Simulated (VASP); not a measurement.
# Zn12H (a cell with a defect) in VASP: a series of runs

The runs below take Zn12H (a cell with a defect) through single point, with LDA.

Everything below comes from runs of VASP 6.6.1. Logs are shortened: lines on timing, memory, paths and dates and some standing lists are left out, and cuts for length are marked.

## (1) The cell of the first run

The cell holds a defect, 13 atoms: a = 5.320 Å, b = 7.980 Å, c = 4.937 Å, α = 90.00°, β = 90.00°, γ = 120.00°.

## (2) Single point, LDA

INCAR reads:

```
  PREC = Accurate
  ENCUT = 400
  EDIFF = 1E-6
  ISMEAR = 0
  SIGMA = 0.05
  LREAL = False
  LASPH = True
  NELM = 120
  ALGO = Normal
  ISIF = 2
  LWAVE = False
  LCHARG = True
  LELF = True
  LVHAR = True
  NBANDS = 84
  GGA_COMPAT = False
```

KPOINTS reads:

```
Automatic mesh
0
Gamma
  4 3 3
```

POSCAR reads:

```
Zn12H
1.0
    5.3200000000      0.0000000000      0.0000000000
   -3.9900000000      6.9108830000      0.0000000000
    0.0000000000      0.0000000000      4.9369600000
Zn H
12 1
Direct
   -0.0058181367      0.0083555169      0.0033062856
    0.1752309415      0.2172084233      0.5198948341
   -0.0050167058      0.3351085527      0.0410209927
    0.1758632396      0.5654524899      0.4740245009
   -0.0094101482      0.6807674215      0.0445725710
    0.1586478898      0.8828365348      0.5335828121
    0.4877856814      0.0006834148     -0.0038637137
    0.6530119779      0.2100550682      0.4713487652
    0.4853758066      0.3415356619      0.0333271892
    0.6540727427      0.5574721783      0.5121117044
    0.4981041519      0.6748524031     -0.0042538323
    0.6697205286      0.8941504291      0.5238209343
    0.8925696078      0.4022690009     -0.2748650992
```

Potentials or basis: VASP PAW LDA potentials, release 64 (Zn, H).

Launch:

```console
$ cat potpaw_LDA.64/Zn/POTCAR potpaw_LDA.64/H/POTCAR > POTCAR
$ mpirun -np 1 vasp_std > vasp.out
```

OUTCAR:

```text
PREC = Accurate
   ENCUT = 400
   EDIFF = 1E-6
   ISMEAR = 0
   LREAL = False
   LASPH = True
   NELM = 120
   ISIF = 2

 ion  position               nearest neighbor table
   1  0.994  0.008  0.003-   3 2.61   5 2.61   9 2.64  11 2.65   7 2.66   7 2.66   2 2.79  12 2.80
                             6 2.83   2 2.93  12 2.97
   2  0.175  0.217  0.520-   8 2.58   6 2.63  12 2.64  10 2.64   8 2.76   4 2.79   1 2.79   9 2.80
                             3 2.88   9 2.91   1 2.93
   3  0.995  0.335  0.041-  13 1.82   9 2.58   1 2.61   8 2.65   4 2.67   7 2.69  11 2.70   9 2.74
                             5 2.77   2 2.88
   4  0.176  0.565  0.474-  13 1.88  10 2.58   6 2.60  12 2.64   3 2.67   5 2.69  10 2.75   2 2.79
                            11 2.79   8 2.81  11 2.97
   5  0.991  0.681  0.045-  11 2.61   7 2.61   1 2.61   4 2.69   9 2.70  11 2.73   3 2.77  10 2.78
                             6 2.79   6 2.88
   6  0.159  0.883  0.534-   4 2.60   2 2.63   8 2.64  10 2.64  12 2.65  12 2.68   7 2.74   5 2.79
                             1 2.83   5 2.88
   7  0.488  0.001  0.996-   5 2.61  11 2.63   1 2.66   1 2.66   3 2.69   9 2.73   6 2.74   8 2.76
                            12 2.81   8 2.97  12 3.04
   8  0.653  0.210  0.471-  13 1.90  12 2.58   2 2.58   6 2.64   3 2.65   9 2.74   7 2.76   2 2.76
                            10 2.78   4 2.81   7 2.97
   9  0.485  0.342  0.033-   3 2.58  11 2.63   1 2.64   5 2.70   7 2.73   3 2.74   8 2.74  10 2.80
                             2 2.80   2 2.91  10 2.97
  10  0.654  0.557  0.512-   4 2.58   2 2.64   6 2.64  12 2.65   4 2.75   8 2.78   5 2.78   9 2.80
                            11 2.84  11 2.97   9 2.97
  11  0.498  0.675  0.996-   5 2.61   7 2.63   9 2.63   1 2.65   3 2.70   5 2.73  12 2.78   4 2.79
                            10 2.84   4 2.97  10 2.97  12 3.02
  12  0.670  0.894  0.524-   8 2.58   2 2.64   4 2.64  10 2.65   6 2.65   6 2.68  11 2.78   1 2.80
                             7 2.81   1 2.97  11 3.02   7 3.04
  13  0.893  0.402  0.725-   3 1.82   4 1.88   8 1.90

  LATTYP: Found a simple monoclinic cell.
 ALAT       =     5.3200000000
 B/A-ratio  =     0.9280000000
 C/A-ratio  =     1.3228757068
 COS(beta)  =    -0.1889822292

  Lattice vectors:

 A1 = (   5.3200000000,   0.0000000000,   0.0000000000)
 A2 = (   0.0000000000,   0.0000000000,   4.9369600000)
 A3 = (  -1.3300000000,  -6.9108830000,   0.0000000000)

Analysis of symmetry for initial positions (statically):
=====================================================================
 Subroutine PRICEL returns:
 Original cell was already a primitive cell.

 Routine SETGRP: Setting up the symmetry group for a
 simple monoclinic supercell.

 Subroutine GETGRP returns: Found  1 space group operations
[... 150 lines left out ...]
   IALGO  =     38    algorithm
   IMIX   =      4    mixing-type and parameters
     AMIX     =   0.40;   BMIX     =  1.00
     AMIX_MAG =   1.60;   BMIX_MAG =  1.00
  volume/ion in A,a.u.               =      13.96        94.22
  Fermi-wavevector in a.u.,A,eV,Ry     =   1.519017  2.870525 31.394246  2.307412
  Thomas-Fermi vector in A             =   2.628059
   LORBIT       =      0    0 simple, 1 ext, 2 COOP (PROOUT), +10 PAW based schemes
   GGA     = CA    functional components
   LHFCALC =     F    Hartree Fock is set to
   AEXX    =    0.0000 exact exchange contribution
   IVDW    =     0    specifies the selected vdW correction
   LEPSILON=     F    determine dielectric tensor
   LRPA    =     F    only Hartree local field effects (RPA)
 non-spin polarized calculation
 Gauss-broadening in eV      SIGMA  =   0.05
  energy-cutoff  :      400.00
  volume of cell :      181.51
 maximum number of plane-waves:      3312
 NGX is ok and might be reduce to    36

 number of electron     145.0000009 magnetization

 Free energy of the ion-electron system (eV)
  ---------------------------------------------------
  ext. energy  EPLUGINS =         0.00000000
  ---------------------------------------------------
  free energy    TOTEN  =       -24.79260409 eV

  energy without entropy =      -24.78416033  energy(sigma->0) =      -24.78838221

 E-fermi :   3.1575     XC(G=0): -11.9806

 val. band max:        3.1529583802   @ k =   0.2500   0.3333   0.0000
 cond. band min:       3.1890694151   @ k =  -0.2500   0.3333   0.3333
 fundamental gap:      0.0361110349
 Fermi energy:         3.1574945465

 k-point     1 :       0.0000    0.0000    0.0000
  band No.  band energies     occupation
      1      -7.7684      2.00000
      2      -5.8113      2.00000
      3      -5.6924      2.00000
      4      -5.5415      2.00000
      5      -5.4847      2.00000
      6      -5.4564      2.00000
[... 1642 lines left out ...]
     83       8.6885      0.00000
     84       8.9673      0.00000

------------------------ aborting loop because EDIFF is reached ----------------------------------------

  FORCE on cell =-STRESS in cart. coord.  units (eV):
  Direction    XX          YY          ZZ          XY          YZ          ZX
  --------------------------------------------------------------------------------------
  -------------------------------------------------------------------------------------
  Total       -5.0014444    -11.2025654     -5.4031700     -1.2972120      0.0733397     -0.3420503
  in kB      -44.1470054    -98.8833768    -47.6929768    -11.4502971      0.6473590     -3.0192273
  external PRESSURE =     -63.5744530 kB  Pullay stress =       0.0000000 kB

 VOLUME and BASIS-vectors are now :
 -----------------------------------------------------------------------------
  energy-cutoff  :      400.00
  volume of cell :      181.51
      direct lattice vectors                 reciprocal lattice vectors
     5.320000000  0.000000000  0.000000000     0.187969925  0.108524482  0.000000000
    -3.990000000  6.910883000  0.000000000     0.000000000  0.144699310  0.000000000
     0.000000000  0.000000000  4.936960000     0.000000000  0.000000000  0.202553798

 POSITION                                       TOTAL-FORCE (eV/Angst)
 -----------------------------------------------------------------------------------
      5.25571      0.05774      0.01632        -0.006752      0.014080      0.000826
      0.06557      1.50110      2.56670         0.001719      0.001444     -0.008770
      3.95623      2.31590      0.20252        -0.011077      0.005953      0.026487
     -1.32056      3.90778      2.34024        -0.005884      0.019248      0.005068
      2.55368      4.70470      0.22005        -0.016297     -0.011488      0.009196
     -2.67851      6.10118      2.63428        -0.006477     -0.001882      0.011347
      2.59229      0.00472      4.91789        -0.009908      0.002998      0.017091
      2.63590      1.45167      2.32703        -0.011377     -0.000083      0.008073
      1.21947      2.36031      0.16453        -0.000254      0.019884     -0.001840
      1.25535      3.85262      2.52828        -0.006863      0.002408      0.041679
     -0.04275      4.66383      4.91596        -0.010433      0.000459     -0.001799
     -0.00475      6.17937      2.58608        -0.003755      0.011162     -0.000273
      3.14342      2.78003      3.57996         0.087359     -0.064183     -0.107084
 -----------------------------------------------------------------------------------
    total drift:                               -0.001091      0.000989      0.002061

  FREE ENERGIE OF THE ION-ELECTRON SYSTEM (eV)
  ---------------------------------------------------
  free  energy   TOTEN  =       -24.7926040876 eV

  energy  without entropy=      -24.7841603291  energy(sigma->0) =      -24.78838221
```

OSZICAR:

```text
N       E                     dE             d eps       ncg     rms          rms(c)
DAV:   1     0.109898899116E+04    0.10990E+04   -0.57427E+04  3192   0.234E+03
DAV:   2     0.936588019605E+02   -0.10053E+04   -0.98023E+03  3192   0.519E+02
DAV:   3    -0.224909916724E+02   -0.11615E+03   -0.11309E+03  3248   0.169E+02
DAV:   4    -0.266242577829E+02   -0.41333E+01   -0.40876E+01  3496   0.363E+01
DAV:   5    -0.266466552142E+02   -0.22397E-01   -0.22356E-01  3384   0.223E+00    0.110E+01
DAV:   6    -0.249542075414E+02    0.16924E+01   -0.81839E+00  3684   0.289E+01    0.813E+00
DAV:   7    -0.248426079833E+02    0.11160E+00   -0.66082E-01  3360   0.621E+00    0.408E+00
DAV:   8    -0.247960700971E+02    0.46538E-01   -0.10435E-01  3796   0.656E+00    0.696E-01
DAV:   9    -0.247925291315E+02    0.35410E-02   -0.26451E-02  3484   0.453E+00    0.167E-01
DAV:  10    -0.247926434264E+02   -0.11429E-03   -0.92176E-03  3532   0.554E-01    0.922E-02
DAV:  11    -0.247925889411E+02    0.54485E-04   -0.10409E-03  3668   0.771E-01    0.415E-02
DAV:  12    -0.247926008436E+02   -0.11902E-04   -0.23372E-04  3912   0.217E-01    0.124E-02
DAV:  13    -0.247926033389E+02   -0.24953E-05   -0.39767E-05  3500   0.912E-02    0.114E-02
DAV:  14    -0.247926039818E+02   -0.64293E-06   -0.14309E-05  3296   0.757E-02    0.341E-03
DAV:  15    -0.247926040876E+02   -0.10578E-06   -0.18005E-06  1780   0.215E-02
   1 F= -.24792604E+02 E0= -.24788382E+02  d E =-.844376E-02
```

stdout:

```text
POSCAR found type information on POSCAR ZnH
 POSCAR found :  2 types and      13 ions
 scaLAPACK will be used
 LDA part: xc-table for (Slater(with rela. corr.)+CA(PZ))
 , standard interpolation
 POSCAR, INCAR and KPOINTS ok, starting setup
 FFT: planning ... GRIDC
 FFT: planning ... GRID_SOFT
 FFT: planning ... GRID
 WAVECAR not read
 entering main loop
```

It took 4.9 min on 1 thread of Oxide Virtual Turin-like, shared host; peak memory 0.24 GiB.

What came out:

* Free energy: -24.7926 eV
* Pressure: -6.4 GPa
* Largest force: 0.152 eV/Å
* Band gap on the k mesh: zero (an odd number of electrons rules out a gap without spin polarisation)

Forces in eV/Å, atoms in the order of the input:
```
Zn  -0.007  0.014  0.001
Zn   0.002  0.001 -0.009
Zn  -0.011  0.006  0.026
Zn  -0.006  0.019  0.005
Zn  -0.016 -0.011  0.009
Zn  -0.006 -0.002  0.011
Zn  -0.010  0.003  0.017
Zn  -0.011  0.000  0.008
Zn   0.000  0.020 -0.002
Zn  -0.007  0.002  0.042
Zn  -0.010  0.000 -0.002
Zn  -0.004  0.011  0.000
H    0.087 -0.064 -0.107
```

Stress tensor (GPa, compression positive):
```
-4.41 -1.15 -0.30
-1.15 -9.89  0.06
-0.30  0.06 -4.77
```

Caveat: the k points lie up to 0.42 Å⁻¹ apart, too coarse for converged energies and pressures of a metal.

## (3) Single point, LDA

INCAR reads:

```
SYSTEM = Zn12H
PREC     = Accurate       ! precision mode
ENCUT    = 400            ! plane-wave cutoff, eV
EDIFF    = 1E-6           ! SCF threshold, eV
ISMEAR   = 0              ! smearing method
SIGMA    = 0.05           ! smearing width, eV
LREAL    = .False.        ! projectors in reciprocal space
LASPH    = .True.         ! aspherical terms in the spheres
NELM     = 120            ! most SCF steps
ALGO     = Normal         ! electronic algorithm
ISIF     = 2              ! what is computed and relaxed
LWAVE    = .False.        ! write WAVECAR
LCHARG   = .True.         ! write CHGCAR
GGA      = CA             ! functional
LELF     = .True.         ! ELF
LVHAR    = .True.       
NBANDS   = 84             ! bands
GGA_COMPAT= .False.
```

KPOINTS reads:

```
Automatic mesh
0
Gamma
  4 3 3
  0 0 0
```

POSCAR reads:

```
Zn12H
1.0
    5.3200000000      0.0000000000      0.0000000000
   -3.9900000000      6.9108830000      0.0000000000
    0.0000000000      0.0000000000      4.9369600000
Zn H
12 1
Direct
   -0.0175793728      0.0107766258      0.0398376734
    0.1744390381      0.2171683416      0.5553063019
   -0.0140555796      0.3457915580      0.0189013077
    0.1823381781      0.5857050394      0.4662132162
   -0.0174667629      0.6798691282      0.0068835883
    0.1465838426      0.8852726924      0.5144823940
    0.4772831607      0.0068241641     -0.0117639195
    0.6257480821      0.2067580944      0.4494741703
    0.4833116178      0.3491756408      0.0256398674
    0.6577156162      0.5577361098      0.5292507940
    0.4889531375      0.6813495468      0.0075957674
    0.6653660347      0.8964356653      0.5357221853
    0.9777498253      0.3477927495     -0.3851748849
```

Potentials or basis: VASP PAW LDA potentials, release 64 (Zn, H).

Launch:

```console
$ cat potpaw_LDA.64/Zn/POTCAR potpaw_LDA.64/H/POTCAR > POTCAR
$ mpirun -np 1 vasp_std > vasp.out
```

Run time: 4.6 min. Hardware: 1 thread of Oxide Virtual Turin-like, shared host; peak memory 0.24 GiB.

The run converged. Its results:

```yaml
Free_energy: -24.9150 eV
Pressure: -5.9 GPa
Largest_force: 0.024 eV/Å
Band_gap_on_the_k_mesh: zero (an odd number of electrons rules out a gap without spin polarisation)
```

Forces in eV/Å, atoms in the order of the input:
```
Zn  -0.015  0.005 -0.002
Zn  -0.011 -0.007 -0.001
Zn  -0.006  0.005 -0.023
Zn   0.001 -0.018  0.016
Zn   0.002 -0.016 -0.003
Zn  -0.006  0.011 -0.001
Zn   0.011  0.002  0.001
Zn   0.009  0.006  0.015
Zn   0.003  0.012 -0.003
Zn   0.001 -0.009  0.004
Zn   0.007 -0.009 -0.009
Zn   0.004  0.006 -0.002
H   -0.001  0.011  0.008
```

Stress tensor (GPa, compression positive):
```
-4.66 -1.76 -0.05
-1.76 -8.44 -0.01
-0.05 -0.01 -4.60
```

Levels at points of the mesh, in eV from the Fermi level:
```tsv
k point	band 68	band 69	band 70	band 71	band 72	band 73	band 74	band 75	band 76	band 77
(0.00, 0.00, 0.00)	-3.16	-2.66	-1.41	-1.04	-0.23	0.08	0.34	0.50	1.46	1.54
(0.50, 0.00, 0.00)	-2.14	-1.84	-1.58	-1.38	-1.31	-0.58	-0.56	-0.26	-0.01	2.12
```

Caveat: the k points lie up to 0.42 Å⁻¹ apart, too coarse for converged energies and pressures of a metal.

## (4) Single point, LDA

INCAR reads:

```
  PREC = Accurate
  ENCUT = 400
  EDIFF = 1E-6
  ISMEAR = 0
  SIGMA = 0.05
  LREAL = False
  LASPH = True
  NELM = 120
  ALGO = Normal
  ISIF = 2
  LWAVE = False
  LCHARG = True
  LELF = True
  LVHAR = True
  NBANDS = 84
  GGA_COMPAT = False
```

KPOINTS reads:

```
Automatic mesh
0
Gamma
  4 3 3
```

POSCAR reads:

```
Zn12H
1.0
    5.3200000000      0.0000000000      0.0000000000
   -3.9900000000      6.9108830000      0.0000000000
    0.0000000000      0.0000000000      4.9369600000
Zn H
12 1
Direct
    0.0001067086     -0.0090557169      0.0350049423
    0.1779709128      0.2069787609      0.5048693933
    0.0078243661      0.3303279769      0.0290379100
    0.1831218216      0.5382368650      0.5252469131
    0.0402058099      0.6809150148     -0.0507618048
    0.1893785256      0.8814886607      0.4894264892
    0.5193720750      0.0023635185      0.0118003792
    0.6839820852      0.2083124544      0.5063891545
    0.4825198412      0.3018622946     -0.0333780302
    0.6809619280      0.5418133978      0.5164179981
    0.4915797070      0.6709799602      0.0547839156
    0.6844987241      0.8769268703      0.5377878289
    0.6878663310      0.5398724013      0.1123815060
```

Launch:

```console
$ cat potpaw_LDA.64/Zn/POTCAR potpaw_LDA.64/H/POTCAR > POTCAR
$ mpirun -np 1 vasp_std > vasp.out
```

Run time: 3 min. Hardware: 1 thread of Oxide Virtual Turin-like, shared host; peak memory 0.24 GiB.

It converged, with:

| Item | Value |
| --- | --- |
| Free energy | -24.9152 eV |
| Pressure | -5.9 GPa |
| Largest force | 0.012 eV/Å |
| Band gap on the k mesh | zero (an odd number of electrons rules out a gap without spin polarisation) |

Forces in eV/Å, atoms in the order of the input:
```
Zn   0.001 -0.002 -0.006
Zn  -0.004  0.001 -0.003
Zn   0.002  0.005 -0.001
Zn  -0.004  0.004  0.000
Zn  -0.007 -0.007  0.006
Zn  -0.003 -0.007 -0.006
Zn   0.001 -0.002  0.003
Zn  -0.001  0.005 -0.001
Zn   0.002  0.005  0.005
Zn   0.003 -0.003 -0.002
Zn   0.007  0.002 -0.004
Zn   0.001  0.000  0.001
H    0.002 -0.003  0.006
```

Stress tensor (GPa, compression positive):
```
-4.66 -1.80  0.05
-1.80 -8.38  0.01
 0.05  0.01 -4.63
```

Levels at points of the mesh, in eV from the Fermi level:
```csv
k point,band 69,band 70,band 71,band 72,band 73,band 74,band 75,band 76
"(0.00, 0.00, 0.00)",-2.66,-1.42,-1.03,-0.23,0.08,0.36,0.51,1.47
"(0.50, 0.00, 0.00)",-1.83,-1.58,-1.38,-1.31,-0.57,-0.55,-0.26,-0.01
```

Caveat: the k points lie up to 0.42 Å⁻¹ apart, too coarse for converged energies and pressures of a metal.

(Continued in part 2 of 2.)

The gap in the log of VASP goes by the Fermi energy; the results here count the filled bands.